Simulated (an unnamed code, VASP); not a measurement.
**Two plane-wave programs on MoS2**

```
Mo S
1.0
    -3.21572    0.00000    0.00000
    -1.60786   -2.78489    0.00000
     0.00000    0.00000   19.35928
Mo S
3 6
Direct
  0.66667 0.66667 0.16238
  0.00000 0.00000 0.81183
  0.33333 0.33333 0.48710
  0.66667 0.66667 0.89212
  0.00000 0.00000 0.56739
  0.33333 0.33333 0.24267
  0.66667 0.66667 0.40681
  0.00000 0.00000 0.08209
  0.33333 0.33333 0.73154
```

Alike in both runs: task single point; functional r2SCAN; k mesh 17 × 17 × 3; occupations gaussian, width 0.15 eV; no spin polarisation.

|  | VASP | unnamed code |
| --- | --- | --- |
| version | VASP 6.6.1 | unnamed code |
| potentials or method | VASP PAW PBE potentials, release 64 (Mo_sv, S) | scalar-relativistic, plane waves, PAW |
| plane-wave cutoff (eV) | 550 | 500 |
| valence electrons in the cell | 78 | 78 |

|  | VASP | unnamed code | unnamed code less VASP |
| --- | --- | --- | --- |
| gap on the k mesh at the Fermi level (eV) | none | none | - |
| pressure (GPa) | 0.0 | -0.1 | -0.03 |
| traceless stress, the component that is largest in VASP (GPa) | -0.11 | -0.09 | +0.024 |
| rms of the force components (eV/Å) | 0.016 | 0.014 | -0.0016 |

VASP's potentials were made for PBE, not for r2SCAN. Atom by atom the forces differ by 0.002 eV/Å (rms over components). A gap of «none» marks a metal or a gap that the smearing closes. The functional is the same, so the differences come from potentials, cutoffs and numerics.

How long it took:

|  | VASP | unnamed code |
| --- | --- | --- |
| wall time | not given | 121 s |
| run on | 4 cores (one MPI rank each) | 2 threads |
| processor | virtual AMD Turin | AMD EPYC (Zen 3) |
| launch command | `mpirun -np 4 vasp_std > vasp.out` | `dft run input.yaml --threads 2 --pin off --max-ram 5120MiB --backend cpu --events-out ev --progress --plain --runs-dir out` |

Each time is that of a single run on a host shared with other jobs, which can slow it. A run may also have computed things that aren't shown. The unnamed code was a development build. These times show the scale of the cost.
